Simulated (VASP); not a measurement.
Here is a VASP 6.6.1 calculation.

INCAR

```
SYSTEM = CuSi15
PREC = Accurate
ENCUT = 520
EDIFF = 1E-6
ISMEAR = 0
SIGMA = 0.05
LREAL = Auto
LASPH = .TRUE.
NELM = 150
ALGO = Fast
ISIF = 2
LWAVE = .FALSE.
LCHARG = .FALSE.
ISPIN = 2
MAGMOM = 3 0 0 0 0 0 0 0 0 0 0 0 0 0 0 0
LORBIT = 11
LMAXMIX = 4
LDAU = .TRUE.
LDAUTYPE = 2
LDAUL = 2 -1
LDAUU = 5 0
LDAUJ = 0 0
LDAUPRINT = 1
GGA = PS
NBANDS = 54
```

The input KPOINTS:

```
regular mesh
0
G
  3 3 3
  0 0 0
```

Contents of POSCAR:

```
CuSi15
1.0
    0.0000000000      5.4370000000      5.4370000000
    5.4370000000      0.0000000000      5.4370000000
    5.4370000000      5.4370000000      0.0000000000
Cu Si
1 15
Direct
    1.0000000000      1.0000000000      0.0000000000
    0.0002682891      0.0002682891      0.4997317109
    0.0002682891      0.4997317109      0.0002682891
    0.0002682891      0.4997317109      0.4997317109
    0.4997317109      0.0002682891      0.0002682891
    0.4997317109      0.0002682891      0.4997317109
    0.4997317109      0.4997317109      0.0002682891
    0.5000000000      0.5000000000      0.5000000000
    0.1235515995      0.1235515995      0.1235515995
    0.1235515995      0.1235515995      0.6293452016
    0.1235515995      0.6293452016      0.1235515995
    0.1249634952      0.6250121683      0.6250121683
    0.6293452016      0.1235515995      0.1235515995
    0.6250121683      0.1249634952      0.6250121683
    0.6250121683      0.6250121683      0.1249634952
    0.6250121683      0.6250121683      0.6250121683
```

Potentials or basis: VASP PAW PBE potentials, release 64 (Cu, Si).

The run is started by

```bash
$ cat potpaw_PBE.64/Cu/POTCAR potpaw_PBE.64/Si/POTCAR > POTCAR
$ mpirun -np 1 vasp_std > vasp.out
```

Q: Predict the net moment.

A: 0.00 μB per cell.

Q: What does it give for the pressure?

A: -1.2 GPa.

Q: What does it give for the largest force?

A: 0.070 eV/Å.

Forces in eV/Å, atoms in the order of the input:
```
Cu   0.000  0.000  0.000
Si   0.000  0.000 -0.004
Si   0.000 -0.004  0.000
Si   0.004  0.000  0.000
Si  -0.004  0.000  0.000
Si   0.000  0.004  0.000
Si   0.000  0.000  0.004
Si   0.000  0.000  0.000
Si  -0.040 -0.040 -0.040
Si   0.040  0.040 -0.040
Si   0.040 -0.040  0.040
Si   0.000  0.000  0.000
Si  -0.040  0.040  0.040
Si   0.000  0.000  0.000
Si   0.000  0.000  0.000
Si   0.000  0.000  0.000
```

Caveat: the PAW data sets were made with another functional, which shifts forces and pressure a little; the U is typed as a test and isn't derived for this compound.

The PBEsol+U single point behind this (16 atoms in its input) took 4.7 min on one MPI rank of virtual AMD Turin. The host was shared, so the time is rough.
